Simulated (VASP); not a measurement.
# BeZn3Te4 in VASP: a series of runs, part 2 of 2

VASP 6.6.1. The steps go on from the part before.

### 4 Single point, PBE

This run uses another cell than the first one, of 27.86 Å³/atom.

File INCAR:

```
PREC = Accurate
ENCUT = 520
EDIFF = 1E-6
ISMEAR = 0
SIGMA = 0.1
LREAL = F
LASPH = T
NELM = 60
ALGO = Normal
ISIF = 2
LWAVE = F
LCHARG = F
GGA = PE
NBANDS = 41
```

File KPOINTS:

```
regular mesh
0
Gamma
  2 2 2
```

File POSCAR:

```
BeZn3Te4
1.0
    6.0642471572     -0.0001695707      0.0005567650
   -0.0001827776      6.0629975055     -0.0003685164
    0.0005619406     -0.0003667569      6.0627826644
Be Zn Te
1 3 4
Direct
    0.0000038185      0.9999517057      0.9999664004
   -0.0000739273      0.5000284941      0.4998790619
    0.4999949702      0.0001182435      0.5001125429
    0.5000088748      0.5000035321      0.0000135800
    0.2379573768      0.2378688932      0.2379281342
    0.7620428073      0.7620996230      0.2379568673
    0.7621445801      0.2379650091      0.7620876886
    0.2379214998      0.7619644994      0.7620557247
```

Potentials or basis: VASP PAW PBE potentials, release 64 (Be, Zn, Te).

The run is started by

```
$ cat potpaw_PBE.64/Be/POTCAR potpaw_PBE.64/Zn/POTCAR potpaw_PBE.64/Te/POTCAR > POTCAR
$ mpirun -np 1 vasp_std > vasp.out
```

OUTCAR:

```text
PREC = Accurate
   ENCUT = 520
   EDIFF = 1E-6
   ISMEAR = 0
   LREAL = F
   LASPH = T
   NELM = 60
   ISIF = 2
   GGA = PE

 ion  position               nearest neighbor table
   1  0.000  1.000  1.000-   8 2.50   6 2.50   5 2.50   7 2.50
   2  1.000  0.500  0.500-   6 2.67   7 2.67   5 2.67   8 2.67
   3  0.500  0.000  0.500-   7 2.67   5 2.67   8 2.67   6 2.67
   4  0.500  0.500  0.000-   7 2.67   5 2.67   6 2.67   8 2.67
   5  0.238  0.238  0.238-   1 2.50   2 2.67   4 2.67   3 2.67
   6  0.762  0.762  0.238-   1 2.50   2 2.67   4 2.67   3 2.67
   7  0.762  0.238  0.762-   1 2.50   3 2.67   2 2.67   4 2.67
   8  0.238  0.762  0.762-   1 2.50   2 2.67   4 2.67   3 2.67

  LATTYP: Found a base centered monoclinic cell.
 ALAT       =    28.4419253454
 B/A-ratio  =     0.3014458893
 C/A-ratio  =     0.3692890313
 COS(beta)  =    -0.9847340184

  Lattice vectors:

 A1 = (  -6.0655538160,   6.0639005900, -12.1264906102)
 A2 = (  -6.0651746530,  12.1265313386,  -6.0640764622)
 A3 = (   6.0649918754,  -6.0635338331,   6.0637079458)

Analysis of symmetry for initial positions (statically):
=====================================================================
 Subroutine PRICEL returns:
 Original cell was already a primitive cell.

 Routine SETGRP: Setting up the symmetry group for a
 base centered monoclinic supercell.

 Subroutine GETGRP returns: Found  1 space group operations
 (whereof  1 operations were pure point group operations)
 out of a pool of  4 trial point group operations.

The static configuration has the point symmetry C_1 .

Analysis of symmetry for dynamics (positions and initial velocities):
=====================================================================
 Subroutine PRICEL returns:
 Original cell was already a primitive cell.

 Routine SETGRP: Setting up the symmetry group for a
 base centered monoclinic supercell.

 Subroutine GETGRP returns: Found  1 space group operations
[... 123 lines left out ...]
   GGA     = PE    functional components
   LHFCALC =     F    Hartree Fock is set to
   AEXX    =    0.0000 exact exchange contribution
   IVDW    =     0    specifies the selected vdW correction
   LEPSILON=     F    determine dielectric tensor
   LRPA    =     F    only Hartree local field effects (RPA)
 non-spin polarized calculation
 Gauss-broadening in eV      SIGMA  =   0.10
  energy-cutoff  :      520.00
  volume of cell :      222.91
 maximum number of plane-waves:      6031
 NGX is ok and might be reduce to    48

 number of electron      62.0000061 magnetization

 Free energy of the ion-electron system (eV)
  ---------------------------------------------------
  ext. energy  EPLUGINS =         0.00000000
  ---------------------------------------------------
  free energy    TOTEN  =       -22.71459197 eV

  energy without entropy =      -22.71459197  energy(sigma->0) =      -22.71459197

 E-fermi :   3.7523     XC(G=0):  -8.8073

 val. band max:        3.2666639546   @ k =   0.0000   0.0000   0.0000
 cond. band min:       4.8312349356   @ k =   0.0000   0.0000   0.0000
 fundamental gap:      1.5645709810
 Fermi energy:         3.7522669552

 k-point     1 :       0.0000    0.0000    0.0000
  band No.  band energies     occupation
      1      -8.3879      2.00000
      2      -7.1503      2.00000
      3      -7.1501      2.00000
      4      -7.1495      2.00000
      5      -3.5099      2.00000
      6      -3.5099      2.00000
[... 341 lines left out ...]
     40       8.1491      0.00000
     41       8.5362      0.00000

------------------------ aborting loop because EDIFF is reached ----------------------------------------

  FORCE on cell =-STRESS in cart. coord.  units (eV):
  Direction    XX          YY          ZZ          XY          YZ          ZX
  --------------------------------------------------------------------------------------
  -------------------------------------------------------------------------------------
  Total        0.1361152      0.1464495      0.1482654      0.0022968      0.0040913     -0.0058494
  in kB        0.9783201      1.0525974      1.0656490      0.0165079      0.0294060     -0.0420426
  external PRESSURE =       1.0321889 kB  Pullay stress =       0.0000000 kB

 VOLUME and BASIS-vectors are now :
 -----------------------------------------------------------------------------
  energy-cutoff  :      520.00
  volume of cell :      222.91
      direct lattice vectors                 reciprocal lattice vectors
     6.064247157 -0.000169571  0.000556765     0.164900932  0.000004970 -0.000015284
    -0.000182778  6.062997506 -0.000368516     0.000004611  0.164934919  0.000009977
     0.000561941 -0.000366757  6.062782664    -0.000015143  0.000010025  0.164940765

 POSITION                                       TOTAL-FORCE (eV/Angst)
 -----------------------------------------------------------------------------------
      0.00040      6.06234      6.06221         0.000787     -0.000040      0.000549
      6.06399      3.03132      3.03103         0.001861     -0.000546      0.000601
      3.03237      0.00045      3.03235        -0.000469     -0.002161     -0.000585
      3.03209      3.03144      0.00018        -0.000364      0.000016      0.000316
      1.44312      1.44207      1.44255        -0.001232      0.000045     -0.001021
      4.62121      4.62039      1.44282        -0.000485      0.001613     -0.001404
      4.62222      1.44237      4.62071        -0.000015     -0.001467      0.001246
      1.44310      4.61947      4.62003        -0.000083      0.002540      0.000298
 -----------------------------------------------------------------------------------
    total drift:                                0.000054     -0.000103     -0.000009

  FREE ENERGIE OF THE ION-ELECTRON SYSTEM (eV)
  ---------------------------------------------------
  free  energy   TOTEN  =       -22.7145919683 eV

  energy  without entropy=      -22.7145919683  energy(sigma->0) =      -22.71459197
```

OSZICAR:

```text
N       E                     dE             d eps       ncg     rms          rms(c)
DAV:   1     0.397603643981E+03    0.39760E+03   -0.26131E+04   656   0.151E+03
DAV:   2     0.193233161851E+02   -0.37828E+03   -0.36060E+03   672   0.334E+02
DAV:   3    -0.219672570454E+02   -0.41291E+02   -0.40449E+02   776   0.112E+02
DAV:   4    -0.234644263131E+02   -0.14972E+01   -0.14895E+01   781   0.194E+01
DAV:   5    -0.235024474998E+02   -0.38021E-01   -0.38012E-01   846   0.294E+00    0.823E+00
DAV:   6    -0.227407856734E+02    0.76166E+00   -0.22071E+00   858   0.261E+01    0.620E+00
DAV:   7    -0.227086128002E+02    0.32173E-01   -0.84992E-01   773   0.488E+00    0.273E+00
DAV:   8    -0.227124677007E+02   -0.38549E-02   -0.30735E-02   780   0.123E+00    0.843E-01
DAV:   9    -0.227142609271E+02   -0.17932E-02   -0.86912E-03   781   0.110E+00    0.194E-01
DAV:  10    -0.227143749007E+02   -0.11397E-03   -0.22740E-03   837   0.728E-01    0.664E-02
DAV:  11    -0.227145502265E+02   -0.17533E-03   -0.56914E-04   723   0.304E-01    0.325E-02
DAV:  12    -0.227145572734E+02   -0.70470E-05   -0.96320E-05   855   0.125E-01    0.224E-02
DAV:  13    -0.227145823473E+02   -0.25074E-04   -0.51250E-05   691   0.583E-02    0.101E-02
DAV:  14    -0.227145914346E+02   -0.90873E-05   -0.21736E-05   689   0.552E-02    0.334E-03
DAV:  15    -0.227145919683E+02   -0.53373E-06   -0.16211E-06   604   0.154E-02
   1 F= -.22714592E+02 E0= -.22714592E+02  d E =-.111926E-11
```

stdout:

```text
POSCAR found type information on POSCAR BeZnTe
 POSCAR found :  3 types and       8 ions
 scaLAPACK will be used
 LDA part: xc-table for (Slater+PW92), standard interpolation
 POSCAR, INCAR and KPOINTS ok, starting setup
 FFT: planning ... GRIDC
 FFT: planning ... GRID_SOFT
 FFT: planning ... GRID
 WAVECAR not read
 entering main loop
```

Run time: 68 s. Hardware: 1 thread of AMD EPYC 7R13 (Zen 3), shared host; peak memory 0.31 GiB.

What came out:

```yaml
Free_energy: -22.7146 eV
Pressure: 0.1 GPa
Band_gap_on_the_k_mesh: 1.56 eV
```

Forces on the atoms (eV/Å):
```
Be   0.001  0.000  0.001
Zn   0.002 -0.001  0.001
Zn   0.000 -0.002 -0.001
Zn   0.000  0.000  0.000
Te  -0.001  0.000 -0.001
Te   0.000  0.002 -0.001
Te   0.000 -0.001  0.001
Te   0.000  0.003  0.000
```

Caveat: the k points lie up to 0.52 Å⁻¹ apart; spin-orbit coupling is left out, which moves the levels of the heavy elements.

### 5 Summary

| cell | k mesh | smearing | gap on the mesh (eV) | pressure (GPa) |
| --- | --- | --- | --- | --- |
| a = 6.044 Å, 8 atoms, atomic positions A | 3 × 3 × 3 | gaussian 0.2 eV | 1.62 | 0.3 |
| a = 6.050 Å, 8 atoms, atomic positions A | 2 × 2 × 2 | gaussian 0.1 eV | 1.60 | 0.4 |
| a = 6.064, b = 6.063, c = 6.063 Å, 8 atoms, atomic positions B | 2 × 2 × 2 | gaussian 0.1 eV | 1.56 | 0.1 |

Alike in all rows: task single point; level PBE; potentials or basis VASP PAW PBE potentials, release 64 (Be, Zn, Te); no spin polarisation; cutoff (eV) 520.

Caveats: some runs use coarse meshes; spin-orbit coupling is left out, which moves the levels of the heavy elements; an odd mesh through Γ misses points on the zone boundary, where band edges can lie (at least some runs).

Total energies depend on the potentials used, so only differences within one code and one set of settings carry meaning.
